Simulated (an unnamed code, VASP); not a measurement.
Two plane-wave programs on TiO2

The input INCAR:

```
SYSTEM = TiO2
PREC = Accurate
ENCUT = 520
EDIFF = 1E-7
ISMEAR = 0
SIGMA = 0.01
LREAL = .False.
LASPH = .True.
NELM = 60
ALGO = Normal
ISIF = 2
LWAVE = .False.
LCHARG = .False.
GGA = PS
NBANDS = 33
```

KPOINTS

```
Automatic mesh
0
Gamma
  6 6 4
  0 0 0
```

File POSCAR:

```
TiO2
1.0
    2.7060340000     -2.7066550000      0.0000000000
    2.7060340000      2.7066550000      0.0000000000
   -2.6335310000      0.0000000000      4.7966370000
Ti O
2 4
Direct
    0.1341100000      0.8658900000      0.2500000000
    0.8658900000      0.1341100000      0.7500000000
    0.3312210000      0.0887550000      0.6671490000
    0.6687790000      0.9112450000      0.3328510000
    0.9075504028      0.6724735972      0.8328510000
    0.0887550000      0.3312210000      0.1671490000
```

Input for the unnamed code:

```yaml
crystal:
  lattice:
    - [2.706034, -2.706655, 0.0]
    - [2.706034, 2.706655, 0.0]
    - [-2.633531, 0.0, 4.796637]
  atoms:
    - { symbol: Ti, position: [0.13410999999999998, 0.86589, 0.25] }
    - { symbol: Ti, position: [0.86589, 0.13411000000000006, 0.75] }
    - { symbol: O, position: [0.331221, 0.08875499999999997, 0.667149] }
    - { symbol: O, position: [0.6687789999999999, 0.9112449999999999, 0.332851] }
    - { symbol: O, position: [0.9075504027942239, 0.6724735972057763, 0.832851] }
    - { symbol: O, position: [0.08875499999999999, 0.331221, 0.167149] }
basis:
  ecutwfc: 420.0
kpoints:
  mp_grid:
    grid: [6, 6, 4]
hamiltonian:
  xc: pbesol
  pseudopotentials:
    kind: paw
scf:
  convergence:
    dr2_threshold: 1.0e-09
  occupations:
    method: fixed
output:
  forces: true
```

Alike in both runs: task single point; functional PBEsol; k mesh 6 × 6 × 4; no spin polarisation.

|  | VASP | unnamed code |
| --- | --- | --- |
| version | VASP 6.6.1 | unnamed code |
| potentials or method | VASP PAW PBE potentials, release 64 (Ti_sv, O), cutoff 520 eV | plane waves, PAW |
| occupations | gaussian, width 0.01 eV | fixed |
| valence electrons in the cell | 48 | 48 |

The unnamed code gave:

- rms of the force components (eV/Å): 0.129

Problem. Which values does VASP return?

Solution. rms of the force components (eV/Å): 0.120.

VASP's potentials were made for PBE, not for PBEsol. Atom by atom the forces differ by 0.011 eV/Å (rms over components).
